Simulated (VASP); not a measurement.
Here is a VASP 6.6.1 calculation.

Contents of INCAR:

```
  PREC = Accurate
  ENCUT = 520
  EDIFF = 1E-6
  ISMEAR = -1
  SIGMA = 0.01
  LREAL = F
  LASPH = T
  NELM = 200
  ALGO = Normal
  ISIF = 2
  LWAVE = F
  LCHARG = F
  GGA = PE
  NBANDS = 106
  NELECT = 176.0
  GGA_COMPAT = F
  LMAXMIX = 6
```

File KPOINTS:

```
regular mesh
0
Gamma
  1 1 1
```

POSCAR

```
LaHf7O16
1.0
   -0.8929106187      5.2124939765      5.2775973300
    4.2687115496      0.0000000000      5.2725637241
    5.1616221682      5.2124939765     -0.0050336059
Hf La O
7 1 16
Direct
    0.4333573022      0.2679501933      0.0147413465
    0.9457811788      0.7680071402      0.5191058939
    0.0056769936      0.7769382049      0.9506706437
    0.5187943003      0.2665166136      0.4390657926
    0.0506187954      0.2393381313      0.4848128272
    0.5466570905      0.7462351168      0.9721677872
    0.9792683612      0.2320214823      0.0559439149
    0.4882315181      0.7255035221      0.5301262301
    0.1086460242      0.8647774902      0.6178810825
    0.6514507123      0.3213899260      0.0905102999
    0.0932596969      0.4208724654      0.1390899842
    0.6124701053      0.9232097363      0.6392717357
    0.3500265177      0.6493876152      0.9173550890
    0.8652133901      0.1565573747      0.3913737809
    0.3755318745      0.1267526338      0.3520379286
    0.8936056640      0.5891568710      0.8625145351
    0.2943755335      0.0188662835      0.0667564842
    0.8236201288      0.5142884415      0.5653369735
    0.0541070356      0.1238765633      0.8045400327
    0.5939439493      0.5770029313      0.2632321613
    0.2104116988      0.4918016791      0.4581844097
    0.6898442928      0.9744596275      0.9662392966
    0.4442109908      0.3491520220      0.7048428172
    0.9416700580      0.8735277036      0.2064143660
```

Potentials or basis: VASP PAW PBE potentials, release 64 (Hf_pv, La, O).

Run with:

```sh
$ cat potpaw_PBE.64/Hf_pv/POTCAR potpaw_PBE.64/La/POTCAR potpaw_PBE.64/O/POTCAR > POTCAR
$ mpirun -np 1 vasp_gam > vasp.out
```

Question: What does it give for the largest force?

Answer: 0.531 eV/Å.

Forces on the atoms (eV/Å):
```
Hf   0.509  0.041  0.053
Hf  -0.108 -0.038  0.135
Hf  -0.198 -0.046  0.176
Hf  -0.120 -0.461  0.235
Hf  -0.161  0.061  0.012
Hf  -0.364  0.191 -0.115
Hf   0.221 -0.132 -0.203
La  -0.324 -0.149  0.026
O    0.294 -0.041 -0.215
O   -0.134  0.089 -0.080
O   -0.311  0.137 -0.033
O    0.231  0.184 -0.034
O    0.049 -0.133  0.021
O   -0.113 -0.084  0.093
O    0.196 -0.057  0.030
O    0.253 -0.097 -0.037
O    0.042 -0.013  0.060
O    0.142  0.217 -0.104
O    0.065 -0.097  0.138
O    0.092 -0.001  0.012
O   -0.274 -0.050  0.024
O   -0.227  0.050  0.185
O    0.180  0.292 -0.218
O    0.061  0.137 -0.162
```

Caveat: the k points lie up to 1.11 Å⁻¹ apart, too coarse for converged energies, forces and pressures; the cell carries a net charge on a neutralising background, which shifts energy and pressure.

The PBE single point behind this (24 atoms in its input) took 3.5 min of wall time on one MPI rank of Intel Xeon (Emerald Rapids). The host was shared, so the time is rough.
